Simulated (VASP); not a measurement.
# Y (Im-3m) in VASP: a series of runs

Y is run at these levels: PBEsol; tasks: single point, relaxation of cell and atoms.

All numbers are computed with VASP 6.6.1; they aren't measurements. Logs are shortened: lines on timing, memory, paths and dates and some standing lists are left out, and cuts for length are marked.

### Step 1. The cell of the first run

Symmetry: Im-3m, No. 229, cubic system. The conventional cell has a = 3.971 Å, b = 3.971 Å, c = 3.971 Å, α = 90.00°, β = 90.00°, γ = 90.00°. Within 4.5 Å of Y (site symmetry m-3m) lie 14 Y at 3.44 to 3.97 Å.

This isn't the form of Y at room conditions, which is hcp.

### Step 2. Single point, PBEsol

INCAR

```
SYSTEM = Y
PREC = Accurate
ENCUT = 500
EDIFF = 1E-6
ISMEAR = -1
SIGMA = 0.05
LREAL = .FALSE.
LASPH = .TRUE.
NELM = 120
ALGO = Normal
ISIF = 2
LWAVE = .FALSE.
LCHARG = .FALSE.
GGA = PS
NBANDS = 12
GGA_COMPAT = .FALSE.
```

KPOINTS

```
Automatic mesh
0
G
  9 9 9
  0 0 0
```

POSCAR

```
Y
1.0
    1.9857277340      1.9857277340      1.9857277340
   -1.9857277340      1.9857277340      1.9857277340
   -1.9857277340     -1.9857277340      1.9857277340
Y
1
Direct
    0.0000000000      0.0000000000      0.0000000000
```

Potentials or basis: VASP PAW PBE potentials, release 64 (Y_sv).

Command:

```bash
$ cat potpaw_PBE.64/Y_sv/POTCAR > POTCAR
$ mpirun -np 1 vasp_std > vasp.out
```

OUTCAR:

```text
SYSTEM = Y
   PREC = Accurate
   ENCUT = 500
   EDIFF = 1E-6
   ISMEAR = -1
   LREAL = .FALSE.
   LASPH = .TRUE.
   NELM = 120
   ISIF = 2
   GGA = PS

 ion  position               nearest neighbor table
   1  0.000  0.000  0.000-

  LATTYP: Found a body centered cubic cell.
 ALAT       =     3.9714554680

  Lattice vectors:

 A1 = (   1.9857277340,  -1.9857277340,  -1.9857277340)
 A2 = (   1.9857277340,   1.9857277340,   1.9857277340)
 A3 = (  -1.9857277340,  -1.9857277340,   1.9857277340)

Analysis of symmetry for initial positions (statically):
=====================================================================
 Subroutine PRICEL returns:
 Original cell was already a primitive cell.

 Routine SETGRP: Setting up the symmetry group for a
 body centered cubic supercell.

 Subroutine GETGRP returns: Found 48 space group operations
 (whereof 48 operations were pure point group operations)
 out of a pool of 48 trial point group operations.

The static configuration has the point symmetry O_h .

Analysis of symmetry for dynamics (positions and initial velocities):
=====================================================================
 Subroutine PRICEL returns:
 Original cell was already a primitive cell.

 Routine SETGRP: Setting up the symmetry group for a
 body centered cubic supercell.

 Subroutine GETGRP returns: Found 48 space group operations
 (whereof 48 operations were pure point group operations)
 out of a pool of 48 trial point group operations.

The dynamic configuration has the point symmetry O_h .

 Subroutine INISYM returns: Found 48 space group operations
 (whereof 48 operations are pure point group operations),
 and found     1 'primitive' translations

----------------------------------------------------------------------------------------

                                     Primitive cell

  volume of cell :      31.3198

  direct lattice vectors                    reciprocal lattice vectors
     1.985727734  1.985727734  1.985727734     0.251796856  0.000000000  0.251796856
    -1.985727734  1.985727734  1.985727734    -0.251796856  0.251796856  0.000000000
    -1.985727734 -1.985727734  1.985727734     0.000000000 -0.251796856  0.251796856

  length of vectors
     3.439381325  3.439381325  3.439381325     0.356094529  0.356094529  0.356094529

[... 76 lines left out ...]
   ENCUT  =  500.0 eV  36.75 Ry    6.06 a.u.   6.27  6.27  6.27*2*pi/ulx,y,z
   NELM   =    120;   NELMIN=  2; NELMDL= -5     # of ELM steps
   EDIFF  = 0.1E-05   stopping-criterion for ELM
   LREAL  =      F    real-space projection
   EDIFFG = 0.1E-04   stopping-criterion for IOM
   NSW    =      0    number of steps for IOM
   IBRION =     -1    ionic relax: 0-MD 1-quasi-New 2-CG
   NFREE  =      0    steps in history (QN), initial steepest desc. (CG)
   ISIF   =      2    stress and relaxation
   ISYM   =      2    0-nonsym 1-usesym 2-fastsym
   POTIM  = 0.5000    time-step for ionic-motion
   TEBEG  =    0.0;   TEEND  =   0.0 temperature during run
   PSTRESS=    0.0 pullay stress
   NELECT =      11.0000    total number of electrons
   NUPDOWN=      -1.0000    fix difference up-down
   EMIN   =  10.00;   EMAX   =-10.00  energy-range for DOS
   EFERMI =   0.00;   METHOD = LEGACY
   ISMEAR =    -1;   SIGMA  =   0.05  broadening in eV -4-tet -1-fermi 0-gaus
   EFERMI_NEDOS =   21; number of points for ismear=-14 and -15
   IALGO  =     38    algorithm
   IMIX   =      4    mixing-type and parameters
     AMIX     =   0.40;   BMIX     =  1.00
     AMIX_MAG =   1.60;   BMIX_MAG =  1.00
  volume/ion in A,a.u.               =      31.32       211.36
  Fermi-wavevector in a.u.,A,eV,Ry     =   1.155046  2.182721 18.151965  1.334132
  Thomas-Fermi vector in A             =   2.291678
   LORBIT       =      0    0 simple, 1 ext, 2 COOP (PROOUT), +10 PAW based schemes
   GGA     = PS    functional components
   LHFCALC =     F    Hartree Fock is set to
   AEXX    =    0.0000 exact exchange contribution
   IVDW    =     0    specifies the selected vdW correction
   LEPSILON=     F    determine dielectric tensor
   LRPA    =     F    only Hartree local field effects (RPA)
 non-spin polarized calculation
  energy-cutoff  :      500.00
  volume of cell :       31.32
 maximum number of plane-waves:       806
 NGX is ok and might be reduce to    28

 number of electron      11.0000000 magnetization

 Free energy of the ion-electron system (eV)
  ---------------------------------------------------
  ext. energy  EPLUGINS =         0.00000000
  ---------------------------------------------------
  free energy    TOTEN  =        -6.70000317 eV

  energy without entropy =       -6.67763686  energy(sigma->0) =       -6.68882002

 E-fermi :   3.2429     XC(G=0):  -9.7232

 val. band max:        3.2020170559   @ k =   0.1111  -0.4444   0.1111
 cond. band min:       3.2485805324   @ k =   0.4444   0.2222   0.0000
 fundamental gap:      0.0465634765
 Fermi energy:         3.2429252343

 k-point     1 :       0.0000    0.0000    0.0000
  band No.  band energies     occupation
      1     -39.3928      2.00000
      2     -19.0701      2.00000
      3     -19.0701      2.00000
      4     -19.0701      2.00000
      5      -1.6490      2.00000
      6       4.9497      0.00000
      7       4.9497      0.00000
      8       4.9497      0.00000
      9       6.9975      0.00000
     10       6.9975      0.00000
     11      13.6895      0.00000
     12      13.6895      0.00000
[... 331 lines left out ...]
 k-point    24 :       0.2222   -0.4444    0.1111
  band No.  band energies     occupation
      1     -39.3095      2.00000
      2     -19.5863      2.00000
      3     -19.3167      2.00000
      4     -19.1959      2.00000
      5       2.1859      2.00000
      6       3.0824      1.92247
      7       3.2643      0.78940
      8       7.3387      0.00000
      9       7.6031      0.00000
     10      10.0567      0.00000
     11      10.5973      0.00000
     12      13.0295      0.00000

 [... further k-points ...]
[... 5 lines left out ...]
  --------------------------------------------------------------------------------------
  -------------------------------------------------------------------------------------
  Total       -0.0203161     -0.0203161     -0.0203161     -0.0000000     -0.0000000      0.0000000
  in kB       -1.0392801     -1.0392801     -1.0392801     -0.0000000     -0.0000000      0.0000000
  external PRESSURE =      -1.0392801 kB  Pullay stress =       0.0000000 kB

 VOLUME and BASIS-vectors are now :
 -----------------------------------------------------------------------------
  energy-cutoff  :      500.00
  volume of cell :       31.32
      direct lattice vectors                 reciprocal lattice vectors
     1.985727734  1.985727734  1.985727734     0.251796856  0.000000000  0.251796856
    -1.985727734  1.985727734  1.985727734    -0.251796856  0.251796856  0.000000000
    -1.985727734 -1.985727734  1.985727734     0.000000000 -0.251796856  0.251796856

 POSITION                                       TOTAL-FORCE (eV/Angst)
 -----------------------------------------------------------------------------------
      0.00000      0.00000      0.00000         0.000000      0.000000     -0.000000
 -----------------------------------------------------------------------------------
    total drift:                               -0.000000      0.000000     -0.000000

  FREE ENERGIE OF THE ION-ELECTRON SYSTEM (eV)
  ---------------------------------------------------
  free  energy   TOTEN  =        -6.7000031686 eV

  energy  without entropy=       -6.6776368617  energy(sigma->0) =       -6.68882002
```

OSZICAR:

```text
N       E                     dE             d eps       ncg     rms          rms(c)
DAV:   1     0.219521598084E+02    0.21952E+02   -0.55357E+03   848   0.811E+02
DAV:   2    -0.567963013869E+01   -0.27632E+02   -0.26980E+02  1028   0.158E+02
DAV:   3    -0.691076070528E+01   -0.12311E+01   -0.12071E+01  1220   0.208E+01
DAV:   4    -0.693892250407E+01   -0.28162E-01   -0.28150E-01   964   0.308E+00
DAV:   5    -0.693939068488E+01   -0.46818E-03   -0.46818E-03  1072   0.295E-01    0.247E+01
DAV:   6    -0.674402102532E+01    0.19537E+00   -0.21230E-01   896   0.309E+00    0.148E+01
DAV:   7    -0.670394035409E+01    0.40081E-01   -0.29935E-01  1004   0.360E+00    0.114E+00
DAV:   8    -0.670024398398E+01    0.36964E-02   -0.36192E-02   964   0.150E+00    0.196E-01
DAV:   9    -0.670002295292E+01    0.22103E-03   -0.90806E-04  1008   0.258E-01    0.903E-02
DAV:  10    -0.670000309778E+01    0.19855E-04   -0.12261E-04   928   0.975E-02    0.255E-02
DAV:  11    -0.670000468576E+01   -0.15880E-05   -0.20074E-05   960   0.374E-02    0.214E-02
DAV:  12    -0.670000334223E+01    0.13435E-05   -0.28222E-06   892   0.147E-02    0.433E-03
DAV:  13    -0.670000316864E+01    0.17359E-06   -0.21051E-07   496   0.369E-03
   1 F= -.67000032E+01 E0= -.66888200E+01  d E =-.223663E-01
```

stdout:

```text
POSCAR found type information on POSCAR Y
 POSCAR found :  1 types and       1 ions
 scaLAPACK will be used
 -----------------------------------------------------------------------------
|                                                                             |
|                                                                             |
|     You enforced a specific xc type in the INCAR file but a different       |
|     I HOPE YOU KNOW WHAT YOU ARE DOING!                                     |
|                                                                             |
 -----------------------------------------------------------------------------

 LDA part: xc-table for (Slater+PW92), standard interpolation
 POSCAR, INCAR and KPOINTS ok, starting setup
 FFT: planning ... GRIDC
 FFT: planning ... GRID_SOFT
 FFT: planning ... GRID
 WAVECAR not read
 entering main loop
```

Run time: 12 s. Hardware: 1 thread of Intel Xeon (Emerald Rapids), shared host; peak memory 0.17 GiB.

Results:

```
Free energy            : -6.7000 eV
Pressure               : -0.1 GPa
Band gap on the k mesh : zero (an odd number of electrons rules out a gap without spin polarisation)
```

Levels at points of the mesh, in eV from the Fermi level:
```tsv
k point	band 2	band 3	band 4	band 5	band 6	band 7	band 8	band 9
(0.00, 0.00, 0.00)	-22.31	-22.31	-22.31	-4.89	1.71	1.71	1.71	3.75
```

Caveat: the PAW data sets were made with another functional, which shifts forces and pressure a little.

### Step 3. Relaxation of cell and atoms, PBEsol

This run uses another cell than the first one, of 32.97 Å³/atom.

INCAR

```
SYSTEM = Y
PREC = Accurate ; ENCUT = 500
EDIFF = 1E-7 ; ISMEAR = -1
SIGMA = 0.05 ; LREAL = .FALSE.
LASPH = .TRUE. ; NELM = 120
ALGO = Normal ; ISIF = 3
LWAVE = .FALSE. ; LCHARG = .FALSE.
GGA = PS ; IBRION = 2
NSW = 80 ; EDIFFG = -0.03
GGA_COMPAT = .FALSE. ; NELMIN = 4
```

KPOINTS is that of step 2.

POSCAR

```
Y
1.0
    2.0200000000      2.0200000000      2.0200000000
   -2.0200000000      2.0200000000      2.0200000000
   -2.0200000000     -2.0200000000      2.0200000000
Y
1
Direct
    0.0000000000      0.0000000000      0.0000000000
```

Potentials or basis: VASP PAW PBE potentials, release 64 (Y_sv).

Command:

```bash
$ cat potpaw_PBE.64/Y_sv/POTCAR > POTCAR
$ mpirun -np 1 vasp_std > vasp.out
```

It took 31 s on 1 thread of Intel Xeon 8481C, shared host; peak memory 0.17 GiB.

The run converged. Its results:

* Free energy: -6.7002 eV
* Relaxed volume: 31.24 Å³/atom
* Relaxed cell: a = 3.436 Å, b = 3.436 Å, c = 3.436 Å, α = 70.53°, β = 109.47°, γ = 70.53°
* Space group after relaxing (to 0.1 Å): Im-3m (No. 229)
* Energy gained by relaxing: 11.0 meV/atom
* Ionic steps: 3
* Pressure after relaxing: 0.0 GPa
* Band gap on the k mesh: zero (an odd number of electrons rules out a gap without spin polarisation)

The path:
| step | energy change (eV) | largest force (eV/Å) | pressure (GPa) | volume (Å³) |
| --- | --- | --- | --- | --- |
| 1 | 0.0000 | 0.0000 | -1.96 | 32.97 |
| 2 | -0.0109 | 0.0000 | 0.21 | 31.08 |
| 3 | -0.0110 | 0.0000 | 0.00 | 31.24 |

Final structure:
```yaml
crystal:
  lattice:
    - [1.98402, 1.98402, 1.98402]
    - [-1.98402, 1.98402, 1.98402]
    - [-1.98402, -1.98402, 1.98402]
  atoms:
    - { symbol: Y, position: [0.00000, 0.00000, 0.00000] }
```

Levels at points of the mesh, in eV from the Fermi level:
| k point | band 3 | band 4 | band 5 | band 6 | band 7 | band 8 |
| --- | --- | --- | --- | --- | --- | --- |
| (0.00, 0.00, 0.00) | -22.30 | -22.30 | -4.90 | 1.71 | 1.71 | 1.71 |

Caveat: the PAW data sets were made with another functional, which shifts forces and pressure a little.

The gap in the log of VASP goes by the Fermi energy; the results here count the filled bands.